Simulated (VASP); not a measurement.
# Pt in VASP: single point with PBE

Aim: the single point of Pt with PBE.

Program: VASP 6.6.1. These are calculated values, not measurements. Logs are shortened: lines on timing, memory, paths and dates and some standing lists are left out, and cuts for length are marked.

**1. The cell of the first run**

The cell holds a slab with vacuum, 16 atoms: a = 5.615 Å, b = 5.615 Å, c = 23.955 Å, α = 90.00°, β = 90.00°, γ = 90.00°.

**2. Single point, PBE**

INCAR reads:

```
SYSTEM = Pt
  PREC = Accurate
  ENCUT = 400
  EDIFF = 1E-6
  ISMEAR = 0
  SIGMA = 0.1
  LREAL = .FALSE.
  LASPH = .TRUE.
  NELM = 120
  ALGO = Normal
  ISIF = 2
  LWAVE = .FALSE.
  LCHARG = .FALSE.
  LDIPOL = .TRUE.
  IDIPOL = 3
  DIPOL = 0.5 0.5 0.457
  GGA = PE
  NBANDS = 94
  GGA_COMPAT = .FALSE.
  NELMDL = -8
```

KPOINTS reads:

```
regular mesh
0
G
  4 4 1
  0 0 0
```

POSCAR reads:

```
Pt
1.0
    5.6145835603      0.0000000000      0.0000000000
    0.0000000000      5.6145835603      0.0000000000
    0.0000000000      0.0000000000     23.9551651636
Pt
16
Direct
    0.2500000000      0.2500000000      0.3339572049
    0.2500000000      0.7500000000      0.3339572049
    0.7500000000      0.2500000000      0.3339572049
    0.7500000000      0.7500000000      0.3339572049
    0.5000000000      0.5000000000      0.4168226346
    0.5000000000      0.0000000000      0.4168226346
    0.0000000000      0.5000000000      0.4168226346
    0.0000000000      0.0000000000      0.4168226346
    0.7519049298      0.7513865500      0.4987128417
    0.7533536959      0.2492678620      0.4980789700
    0.2485789545      0.7513495546      0.4987181141
    0.2469221673      0.2491906304      0.4980796138
    0.0004710165      0.0111322030      0.5822703637
    0.0002614737      0.4855628473      0.5825019242
    0.5003254075      0.0037057626      0.5814246411
    0.5002912762      0.5001945132      0.5759700582
```

Potentials or basis: VASP PAW PBE potentials, release 64 (Pt).

Launch:

```console
$ cat potpaw_PBE.64/Pt/POTCAR > POTCAR
$ mpirun -np 1 vasp_std > vasp.out
```

OUTCAR:

```text
SYSTEM = Pt
   PREC = Accurate
   ENCUT = 400
   EDIFF = 1E-6
   ISMEAR = 0
   LREAL = .FALSE.
   LASPH = .TRUE.
   NELM = 120
   ISIF = 2
   GGA = PE
   NELMDL = -8

 ion  position               nearest neighbor table
   1  0.250  0.250  0.334-   2 2.81   3 2.81   2 2.81   3 2.81   7 2.81   8 2.81   5 2.81   6 2.81

   2  0.250  0.750  0.334-   1 2.81   4 2.81   1 2.81   4 2.81   7 2.81   8 2.81   5 2.81   6 2.81

   3  0.750  0.250  0.334-   1 2.81   4 2.81   4 2.81   1 2.81   7 2.81   8 2.81   5 2.81   6 2.81

   4  0.750  0.750  0.334-   2 2.81   3 2.81   3 2.81   2 2.81   7 2.81   8 2.81   5 2.81   6 2.81

   5  0.500  0.500  0.417-  12 2.79  10 2.79  11 2.80   9 2.80   6 2.81   7 2.81   6 2.81   7 2.81
                             1 2.81   2 2.81   3 2.81   4 2.81
   6  0.500  0.000  0.417-  12 2.79  10 2.79  11 2.79   9 2.79   5 2.81   8 2.81   5 2.81   8 2.81
                             1 2.81   2 2.81   3 2.81   4 2.81
   7  0.000  0.500  0.417-  10 2.77  12 2.77   9 2.79  11 2.79   5 2.81   8 2.81   8 2.81   5 2.81
                             1 2.81   2 2.81   3 2.81   4 2.81
   8  0.000  0.000  0.417-  10 2.77  12 2.77   9 2.78  11 2.78   6 2.81   7 2.81   7 2.81   6 2.81
                             1 2.81   2 2.81   3 2.81   4 2.81
   9  0.752  0.751  0.499-  16 2.72   8 2.78  11 2.79   7 2.79   6 2.79  10 2.80   5 2.80  15 2.82
                            10 2.82  11 2.83  13 2.84  14 2.86
  10  0.753  0.249  0.498-  16 2.74   8 2.77  12 2.77   7 2.77   6 2.79  14 2.79  13 2.79   5 2.79
                             9 2.80  15 2.81   9 2.82  12 2.84
  11  0.249  0.751  0.499-  16 2.72   8 2.78   9 2.79   7 2.79   6 2.79  12 2.80   5 2.80  15 2.82
                            12 2.82   9 2.83  13 2.84  14 2.86
  12  0.247  0.249  0.498-  16 2.74   8 2.77  10 2.77   7 2.77   6 2.79  13 2.79  14 2.79   5 2.79
                            11 2.80  15 2.81  11 2.82  10 2.84
  13  0.000  0.011  0.582-  14 2.66  12 2.79  10 2.79  15 2.81  15 2.81  11 2.84   9 2.84  14 2.95

  14  0.000  0.486  0.583-  13 2.66  12 2.79  10 2.79  16 2.81  16 2.81  11 2.86   9 2.86  13 2.95

  15  0.500  0.004  0.581-  16 2.79  13 2.81  13 2.81  10 2.81  12 2.81   9 2.82  11 2.82  16 2.83

  16  0.500  0.500  0.576-   9 2.72  11 2.72  10 2.74  12 2.74  15 2.79  14 2.81  14 2.81  15 2.83

  LATTYP: Found a simple tetragonal cell.
 ALAT       =     5.6145835603
 C/A-ratio  =     4.2665969624

  Lattice vectors:

 A1 = (   5.6145835603,   0.0000000000,   0.0000000000)
 A2 = (   0.0000000000,   5.6145835603,   0.0000000000)
 A3 = (   0.0000000000,   0.0000000000,  23.9551651636)

Analysis of symmetry for initial positions (statically):
=====================================================================
 Subroutine PRICEL returns:
 Original cell was already a primitive cell.

 Routine SETGRP: Setting up the symmetry group for a
 simple tetragonal supercell.

 Subroutine GETGRP returns: Found  1 space group operations
 (whereof  1 operations were pure point group operations)
 out of a pool of 16 trial point group operations.

The static configuration has the point symmetry C_1 .

Analysis of symmetry for dynamics (positions and initial velocities):
=====================================================================
 Subroutine PRICEL returns:
 Original cell was already a primitive cell.

 Routine SETGRP: Setting up the symmetry group for a
 simple tetragonal supercell.

 Subroutine GETGRP returns: Found  1 space group operations
 (whereof  1 operations were pure point group operations)
 out of a pool of 16 trial point group operations.

The dynamic configuration has the point symmetry C_1 .

 Subroutine INISYM returns: Found  1 space group operations
 (whereof  1 operations are pure point group operations),
 and found     1 'primitive' translations

----------------------------------------------------------------------------------------

                                     Primitive cell

  volume of cell :     755.1518

  direct lattice vectors                    reciprocal lattice vectors
     5.614583560  0.000000000  0.000000000     0.178107599  0.000000000  0.000000000
     0.000000000  5.614583560  0.000000000     0.000000000  0.178107599  0.000000000
     0.000000000  0.000000000 23.955165164     0.000000000  0.000000000  0.041744651

  length of vectors
     5.614583560  5.614583560 23.955165164     0.178107599  0.178107599  0.041744651

  position of ions in fractional coordinates (direct lattice)
     0.250000000  0.250000000  0.333957205
     0.250000000  0.750000000  0.333957205
     0.750000000  0.250000000  0.333957205
     0.750000000  0.750000000  0.333957205
     0.500000000  0.500000000  0.416822635
     0.500000000  0.000000000  0.416822635
[... 8 lines left out ...]
     0.500325408  0.003705763  0.581424641
     0.500291276  0.500194513  0.575970058

  ion indices of the primitive-cell ions
   primitive index   ion index
                 1           1
                 2           2
                 3           3
                 4           4
                 5           5
                 6           6
[... 8 lines left out ...]
                15          15
                16          16

----------------------------------------------------------------------------------------

 KPOINTS: regular mesh

Automatic generation of k-mesh.
 Grid dimensions read from file:
 generate k-points for:    4    4    1

 Generating k-lattice:

  Cartesian coordinates                     Fractional coordinates (reciprocal lattice)
     0.044526900  0.000000000  0.000000000     0.250000000  0.000000000  0.000000000
     0.000000000  0.044526900  0.000000000     0.000000000  0.250000000  0.000000000
     0.000000000  0.000000000  0.041744651     0.000000000  0.000000000  1.000000000

  Length of vectors
     0.044526900  0.044526900  0.041744651

  Shift w.r.t. Gamma in fractional coordinates (k-lattice)
     0.000000000  0.000000000  0.000000000

 Subroutine IBZKPT returns following result:
 ===========================================

 Found     10 irreducible k-points:

 Following reciprocal coordinates:
            Coordinates               Weight
  0.000000  0.000000  0.000000      1.000000
  0.250000  0.000000  0.000000      2.000000
  0.000000  0.250000  0.000000      2.000000
  0.500000  0.000000  0.000000      1.000000
  0.000000  0.500000  0.000000      1.000000
  0.250000  0.250000  0.000000      2.000000
 -0.250000  0.250000  0.000000      2.000000
  0.500000  0.250000  0.000000      2.000000
 -0.250000  0.500000  0.000000      2.000000
  0.500000  0.500000  0.000000      1.000000
   k-points           NKPTS =     10   k-points in BZ     NKDIM =     10   number of bands    NBANDS=     94
   number of dos      NEDOS =    301   number of ions     NIONS =     16
   total plane-waves  NPLWV = 256000
   dimension x,y,z NGX =    40 NGY =   40 NGZ =  160
   dimension x,y,z NGXF=    80 NGYF=   80 NGZF=  320
   ions per type =              16
   NGX,Y,Z   is equivalent  to a cutoff of  11.84, 11.84, 11.10 a.u.
   NGXF,Y,Z  is equivalent  to a cutoff of  23.69, 23.69, 22.21 a.u.
 SYSTEM =  Pt
   PREC   = accura    normal or accurate (medium, high low for compatibility)
   ISTART =      0    job   : 0-new  1-cont  2-samecut
   ICHARG =      2    charge: 1-file 2-atom 10-const
   ISPIN  =      1    spin polarized calculation?
   LNONCOLLINEAR =      F non collinear calculations
   LSORBIT =      F    spin-orbit coupling
   LASPH  =      T    aspherical Exc in radial PAW
   ENCUT  =  400.0 eV  29.40 Ry    5.42 a.u.   9.16  9.16 39.06*2*pi/ulx,y,z
   NELM   =    120;   NELMIN=  2; NELMDL= -8     # of ELM steps
   EDIFF  = 0.1E-05   stopping-criterion for ELM
   LREAL  =      F    real-space projection
   EDIFFG = 0.1E-04   stopping-criterion for IOM
   NSW    =      0    number of steps for IOM
   IBRION =     -1    ionic relax: 0-MD 1-quasi-New 2-CG
   NFREE  =      0    steps in history (QN), initial steepest desc. (CG)
   ISIF   =      2    stress and relaxation
   ISYM   =      2    0-nonsym 1-usesym 2-fastsym
   POTIM  = 0.5000    time-step for ionic-motion
   TEBEG  =    0.0;   TEEND  =   0.0 temperature during run
   PSTRESS=    0.0 pullay stress
   NELECT =     160.0000    total number of electrons
   NUPDOWN=      -1.0000    fix difference up-down
   EMIN   =  10.00;   EMAX   =-10.00  energy-range for DOS
   EFERMI =   0.00;   METHOD = LEGACY
   ISMEAR =     0;   SIGMA  =   0.10  broadening in eV -4-tet -1-fermi 0-gaus
   EFERMI_NEDOS =   21; number of points for ismear=-14 and -15
   IALGO  =     38    algorithm
   IMIX   =      4    mixing-type and parameters
     AMIX     =   0.40;   BMIX     =  1.00
     AMIX_MAG =   1.60;   BMIX_MAG =  1.00
  volume/ion in A,a.u.               =      47.20       318.50
  Fermi-wavevector in a.u.,A,eV,Ry     =   0.975971  1.844317 12.959803  0.952519
  Thomas-Fermi vector in A             =   2.106552
   LORBIT       =      0    0 simple, 1 ext, 2 COOP (PROOUT), +10 PAW based schemes
   GGA     = PE    functional components
   LHFCALC =     F    Hartree Fock is set to
   AEXX    =    0.0000 exact exchange contribution
   IVDW    =     0    specifies the selected vdW correction
   LEPSILON=     F    determine dielectric tensor
   LRPA    =     F    only Hartree local field effects (RPA)
 non-spin polarized calculation
 Gauss-broadening in eV      SIGMA  =   0.10
  energy-cutoff  :      400.00
  volume of cell :      755.15
 maximum number of plane-waves:     13742
 NGX is ok and might be reduce to    40

 dipolmoment           0.000000      0.000000      0.011149 electrons x Angstroem

 number of electron     160.0000042 magnetization

 dipolmoment           0.000000      0.000000     -0.001722 electrons x Angstroem

 Free energy of the ion-electron system (eV)
  ---------------------------------------------------
  ext. energy  EPLUGINS =         0.00000000
  ---------------------------------------------------
  free energy    TOTEN  =       -90.15343144 eV

  energy without entropy =      -90.01123641  energy(sigma->0) =      -90.08233392

 E-fermi :  -0.2549     XC(G=0):  -5.1808

 val. band max:       -0.2764342651   @ k =   0.0000   0.0000   0.0000
 cond. band min:      -0.2262818757   @ k =  -0.2500   0.2500   0.0000
 fundamental gap:      0.0501523894
 Fermi energy:        -0.2549497124

 k-point     1 :       0.0000    0.0000    0.0000
  band No.  band energies     occupation
      1      -9.4066      2.00000
      2      -7.6236      2.00000
      3      -6.8098      2.00000
      4      -6.7967      2.00000
      5      -6.7818      2.00000
      6      -6.7792      2.00000
[... 84 lines left out ...]
     91       1.5496      0.00000
     92       1.5805      0.00000

 k-point     2 :       0.2500    0.0000    0.0000
  band No.  band energies     occupation
      1      -9.0309      2.00000
      2      -7.3250      2.00000
      3      -7.0863      2.00000
      4      -6.7397      2.00000
      5      -6.4915      2.00000
      6      -6.4748      2.00000
[... 749 lines left out ...]
     91       2.7985      0.00000
     92       2.8807      0.00000

 k-point    10 :       0.5000    0.5000    0.0000
  band No.  band energies     occupation
      1      -6.9280      2.00000
      2      -6.8815      2.00000
      3      -6.8356      2.00000
      4      -6.8267      2.00000
      5      -5.6991      2.00000
      6      -5.6913      2.00000
[... 84 lines left out ...]
     91       1.6365      0.00000
     92       1.6519      0.00000
 [bands above 92 left out]

------------------------ aborting loop because EDIFF is reached ----------------------------------------

 vacuum level on the upper side and lower side of the slab       (xc-potential included)        -0.158        -0.152

  FORCE on cell =-STRESS in cart. coord.  units (eV):
  Direction    XX          YY          ZZ          XY          YZ          ZX
  --------------------------------------------------------------------------------------
  -------------------------------------------------------------------------------------
  Total      -13.7521399    -13.0225044     -7.8340726     -0.0014876     -0.0987554     -0.0229564
  in kB      -29.1774003    -27.6293600    -16.6212585     -0.0031563     -0.2095256     -0.0487057
  external PRESSURE =     -24.4760063 kB  Pullay stress =       0.0000000 kB

 VOLUME and BASIS-vectors are now :
 -----------------------------------------------------------------------------
  energy-cutoff  :      400.00
  volume of cell :      755.15
      direct lattice vectors                 reciprocal lattice vectors
     5.614583560  0.000000000  0.000000000     0.178107599  0.000000000  0.000000000
     0.000000000  5.614583560  0.000000000     0.000000000  0.178107599  0.000000000
     0.000000000  0.000000000 23.955165164     0.000000000  0.000000000  0.041744651

 POSITION                                       TOTAL-FORCE (eV/Angst)
 -----------------------------------------------------------------------------------
      1.40365      1.40365      8.00000         0.006159     -0.001491      0.490584
      1.40365      4.21094      8.00000        -0.018098      0.001548      0.519680
      4.21094      1.40365      8.00000        -0.007593     -0.001534      0.490578
      4.21094      4.21094      8.00000         0.017584      0.001921      0.519902
      2.80729      2.80729      9.98506         0.001723      0.013893     -0.376661
      2.80729      0.00000      9.98506         0.002934      0.006596     -0.427427
[... 8 lines left out ...]
      2.80912      0.02081     13.92812         0.001626     -0.116866     -0.553895
      2.80893      2.80838     13.79746        -0.001732      0.041130      0.225539
 -----------------------------------------------------------------------------------
    total drift:                               -0.000152     -0.000100      0.000403

  FREE ENERGIE OF THE ION-ELECTRON SYSTEM (eV)
  ---------------------------------------------------
  free  energy   TOTEN  =       -90.1534314371 eV

  energy  without entropy=      -90.0112364101  energy(sigma->0) =      -90.08233392

 vacuum level on the upper side and lower side of the slab         5.175         5.183
```

Run time: 44 min. Hardware: 1 thread of Intel Xeon 8259CL, shared host; peak memory 0.71 GiB.

Results:

```yaml
Free_energy: -90.1534 eV
Largest_force: 0.875 eV/Å
Band_gap_on_the_k_mesh: zero (bands 80 and 81 overlap by 0.56 eV)
```

Forces in eV/Å, atoms in the order of the input:
```
Pt   0.006 -0.001  0.491
Pt  -0.018  0.002  0.520
Pt  -0.008 -0.002  0.491
Pt   0.018  0.002  0.520
Pt   0.002  0.014 -0.377
Pt   0.003  0.007 -0.427
Pt   0.003  0.062 -0.470
Pt   0.003 -0.059 -0.380
Pt   0.098  0.041  0.349
Pt  -0.233 -0.041  0.184
Pt  -0.103  0.039  0.347
Pt   0.235 -0.035  0.183
Pt  -0.005 -0.591 -0.504
Pt   0.000  0.640 -0.597
Pt   0.002 -0.117 -0.554
Pt  -0.002  0.041  0.226
```

Caveat: spin-orbit coupling is left out, which moves the levels of the heavy elements.

The gap in the log of VASP goes by the Fermi energy; the results here count the filled bands.